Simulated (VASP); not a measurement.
# Mo2SeS3 (an interface model) in VASP: single point with PBEsol+D3(BJ)

Aim: the single point of Mo2SeS3 (an interface model) with PBEsol+D3(BJ).

Everything below comes from runs of VASP 6.6.1. Logs are shortened: lines on timing, memory, paths and dates and some standing lists are left out, and cuts for length are marked.

### 1 The cell of the first run

The cell holds layers of an interface, 6 atoms: a = 3.146 Å, b = 3.146 Å, c = 24.520 Å, α = 90.00°, β = 90.00°, γ = 120.00°.

### 2 Single point, PBEsol+D3(BJ)

Input file INCAR:

```
SYSTEM = Mo2SeS3
PREC = Accurate
ENCUT = 400
EDIFF = 1E-6
ISMEAR = 0
SIGMA = 0.04
LREAL = .FALSE.
LASPH = .TRUE.
NELM = 120
ALGO = Normal
ISIF = 2
LWAVE = .FALSE.
LCHARG = .TRUE.
LDIPOL = .TRUE.
IDIPOL = 3
DIPOL = 0.5 0.5 0.500
GGA = PS
IVDW = 12
LELF = .TRUE.
LVHAR = .TRUE.
LVACPOTAV = .TRUE.
NBANDS = 35
GGA_COMPAT = .FALSE.
NELMDL = -8
```

Input file KPOINTS:

```
Automatic mesh
0
G
  12 12 1
  0 0 0
```

Input file POSCAR:

```
Mo2SeS3
1.0
    3.1462484848      0.0000000000      0.0000000000
   -1.5731242424      2.7247311145      0.0000000000
    0.0000000000      0.0000000000     24.5200000000
S Mo Se
3 2 1
Direct
    0.6666666667      0.3333333333      0.3125947538
    0.6666666667      0.3333333333      0.4391559017
    0.0000000000      0.0000000000      0.6885903808
    0.3333333333      0.6666666667      0.3759764377
    0.3333333333      0.6666666667      0.6257005672
    0.0000000000      0.0000000000      0.5559428071
```

Potentials or basis: VASP PAW PBE potentials, release 64 (S, Mo_sv, Se).

Command:

```console
cat potpaw_PBE.64/S/POTCAR potpaw_PBE.64/Mo_sv/POTCAR potpaw_PBE.64/Se/POTCAR > POTCAR
mpirun -np 1 vasp_std > vasp.out
```

OUTCAR:

```text
SYSTEM = Mo2SeS3
   PREC = Accurate
   ENCUT = 400
   EDIFF = 1E-6
   ISMEAR = 0
   LREAL = .FALSE.
   LASPH = .TRUE.
   NELM = 120
   ISIF = 2
   GGA = PS
   IVDW = 12
   NELMDL = -8
 IVDW          = 12

 ion  position               nearest neighbor table
   1  0.667  0.333  0.313-   4 2.39   4 2.39   4 2.39
   2  0.667  0.333  0.439-   4 2.39   4 2.39   4 2.39
   3  0.000  0.000  0.689-   5 2.38   5 2.38   5 2.38
   4  0.333  0.667  0.376-   2 2.39   2 2.39   2 2.39   1 2.39   1 2.39   1 2.39
   5  0.333  0.667  0.626-   3 2.38   3 2.38   3 2.38   6 2.50   6 2.50   6 2.50
   6  0.000  0.000  0.556-   5 2.50   5 2.50   5 2.50

  LATTYP: Found a hexagonal cell.
 ALAT       =     3.1462484848
 C/A-ratio  =     7.7934086003

  Lattice vectors:

 A1 = (   3.1462484848,   0.0000000000,   0.0000000000)
 A2 = (  -1.5731242424,   2.7247311145,   0.0000000000)
 A3 = (   0.0000000000,   0.0000000000,  24.5200000000)

Analysis of symmetry for initial positions (statically):
=====================================================================
 Subroutine PRICEL returns:
 Original cell was already a primitive cell.

 Routine SETGRP: Setting up the symmetry group for a
 hexagonal supercell.

 Subroutine GETGRP returns: Found  6 space group operations
 (whereof  6 operations were pure point group operations)
 out of a pool of 24 trial point group operations.

The static configuration has the point symmetry C_3v.

Analysis of symmetry for dynamics (positions and initial velocities):
=====================================================================
 Subroutine PRICEL returns:
 Original cell was already a primitive cell.

 Routine SETGRP: Setting up the symmetry group for a
 hexagonal supercell.

 Subroutine GETGRP returns: Found  6 space group operations
 (whereof  6 operations were pure point group operations)
 out of a pool of 24 trial point group operations.

The dynamic configuration has the point symmetry C_3v.

 Subroutine INISYM returns: Found  6 space group operations
 (whereof  6 operations are pure point group operations),
 and found     1 'primitive' translations

----------------------------------------------------------------------------------------

                                     Primitive cell

  volume of cell :     210.2021

  direct lattice vectors                    reciprocal lattice vectors
     3.146248485  0.000000000  0.000000000     0.317838850  0.183504346  0.000000000
    -1.573124242  2.724731114  0.000000000     0.000000000  0.367008691  0.000000000
[... 96 lines left out ...]
   TEBEG  =    0.0;   TEEND  =   0.0 temperature during run
   PSTRESS=    0.0 pullay stress
   NELECT =      52.0000    total number of electrons
   NUPDOWN=      -1.0000    fix difference up-down
   EMIN   =  10.00;   EMAX   =-10.00  energy-range for DOS
   EFERMI =   0.00;   METHOD = LEGACY
   ISMEAR =     0;   SIGMA  =   0.04  broadening in eV -4-tet -1-fermi 0-gaus
   EFERMI_NEDOS =   21; number of points for ismear=-14 and -15
   IALGO  =     38    algorithm
   IMIX   =      4    mixing-type and parameters
     AMIX     =   0.40;   BMIX     =  1.00
     AMIX_MAG =   1.60;   BMIX_MAG =  1.00
  volume/ion in A,a.u.               =      35.03       236.42
  Fermi-wavevector in a.u.,A,eV,Ry     =   1.027693  1.942059 14.369844  1.056154
  Thomas-Fermi vector in A             =   2.161651
   LORBIT       =      0    0 simple, 1 ext, 2 COOP (PROOUT), +10 PAW based schemes
   GGA     = PS    functional components
   LHFCALC =     F    Hartree Fock is set to
   AEXX    =    0.0000 exact exchange contribution
   IVDW    =    12    specifies the selected vdW correction
   LEPSILON=     F    determine dielectric tensor
   LRPA    =     F    only Hartree local field effects (RPA)
 non-spin polarized calculation
 Gauss-broadening in eV      SIGMA  =   0.04
  energy-cutoff  :      400.00
  volume of cell :      210.20
 maximum number of plane-waves:      3847
 NGX is ok and might be reduce to    24
   NGX = 11   NGY = 11   NGZ = 79

 number of electron      51.9999998 magnetization

 dipolmoment           0.000000      0.000000      0.026324 electrons x Angstroem

 Free energy of the ion-electron system (eV)
  ---------------------------------------------------
  ext. energy  EPLUGINS =         0.00000000
  ---------------------------------------------------
  free energy    TOTEN  =       -45.83817988 eV

  energy without entropy =      -45.83817988  energy(sigma->0) =      -45.83817988

 E-fermi :   1.3184     XC(G=0):  -5.9955

 val. band max:        1.0264256614   @ k =   0.0000   0.0000   0.0000
 cond. band min:       2.0836933287   @ k =   0.3333   0.3333   0.0000
 fundamental gap:      1.0572676672
 Fermi energy:         1.3183890628

 k-point     1 :       0.0000    0.0000    0.0000
  band No.  band energies     occupation
      1     -60.3749      2.00000
      2     -59.7431      2.00000
      3     -34.5920      2.00000
      4     -34.3319      2.00000
      5     -34.3319      2.00000
      6     -34.0052      2.00000
[... 711 lines left out ...]
     34       5.9679      0.00000
     35       7.0635      0.00000

------------------------ aborting loop because EDIFF is reached ----------------------------------------

 Edisp (eV)   -2.00628

 E8    (eV) :    -1.3056

  FORCE on cell =-STRESS in cart. coord.  units (eV):
  Direction    XX          YY          ZZ          XY          YZ          ZX
  --------------------------------------------------------------------------------------
  -------------------------------------------------------------------------------------
  Total      -0.07487    -0.07487    -0.13737     0.00000    -0.00000     0.00000
  in kB      -0.57069    -0.57069    -1.04703     0.00000    -0.00000     0.00000
  external pressure =       -0.73 kB  Pullay stress =        0.00 kB

 VOLUME and BASIS-vectors are now :
 -----------------------------------------------------------------------------
  energy-cutoff  :      400.00
  volume of cell :      210.20
      direct lattice vectors                 reciprocal lattice vectors
     3.146248485  0.000000000  0.000000000     0.317838850  0.183504346  0.000000000
    -1.573124242  2.724731114  0.000000000     0.000000000  0.367008691  0.000000000
     0.000000000  0.000000000 24.520000000     0.000000000  0.000000000  0.040783034

 POSITION                                       TOTAL-FORCE (eV/Angst)
 -----------------------------------------------------------------------------------
      1.57312      0.90824      7.66482        -0.000000      0.000000     -0.001263
      1.57312      0.90824     10.76810        -0.000000     -0.000000      0.002742
      0.00000      0.00000     16.88424        -0.000000     -0.000000      0.004890
     -0.00000      1.81649      9.21894        -0.000000     -0.000000     -0.002336
     -0.00000      1.81649     15.34218         0.000000      0.000000      0.048335
      0.00000      0.00000     13.63172        -0.000000     -0.000000     -0.052367
 -----------------------------------------------------------------------------------
    total drift:                                0.000000      0.000000     -0.000291

  FREE ENERGIE OF THE ION-ELECTRON SYSTEM (eV)
  ---------------------------------------------------
  free  energy   TOTEN  =       -47.8444576408 eV

  energy  without entropy=      -47.8444576408  energy(sigma->0) =      -47.84445764

 vacuum level on the upper side and lower side of the slab         6.832         6.276
```

OSZICAR:

```text
N       E                     dE             d eps       ncg     rms          rms(c)
DAV:   1     0.366208907911E+03    0.36621E+03   -0.25285E+04  1642   0.105E+03
DAV:   2    -0.246590534243E+02   -0.39087E+03   -0.38019E+03  1739   0.291E+02
[... 20 lines left out ...]
DAV:  23    -0.458381295775E+02   -0.98775E-05   -0.73013E-07  1157   0.278E-03    0.274E-03
DAV:  24    -0.458381492739E+02   -0.19696E-04   -0.50415E-07  1052   0.194E-03    0.237E-03
DAV:  25    -0.458381676603E+02   -0.18386E-04   -0.67816E-07  1081   0.213E-03    0.105E-03
DAV:  26    -0.458381736768E+02   -0.60166E-05   -0.15673E-07   974   0.133E-03    0.435E-04
DAV:  27    -0.458381794848E+02   -0.58079E-05   -0.37482E-07  1035   0.114E-03    0.527E-04
DAV:  28    -0.458381798840E+02   -0.39920E-06   -0.15355E-08   767   0.432E-04
   1 F= -.47844458E+02 E0= -.47844458E+02  d E =-.114122E-26
```

Run time: 3.2 min. Hardware: 1 thread of Intel Xeon 8481C, shared host; peak memory 0.33 GiB.

What came out:

```
Free energy                : -47.8445 eV
Largest force              : 0.052 eV/Å
Band gap on the k mesh     : 1.06 eV (least direct gap 1.20 eV)
Dispersion energy per atom : -0.334 eV
```

Forces in eV/Å, atoms in the order of the input:
```
S    0.000  0.000 -0.001
S    0.000  0.000  0.003
S    0.000  0.000  0.005
Mo   0.000  0.000 -0.002
Mo   0.000  0.000  0.048
Se   0.000  0.000 -0.052
```

Caveat: the PAW data sets were made with another functional, which shifts forces and pressure a little.
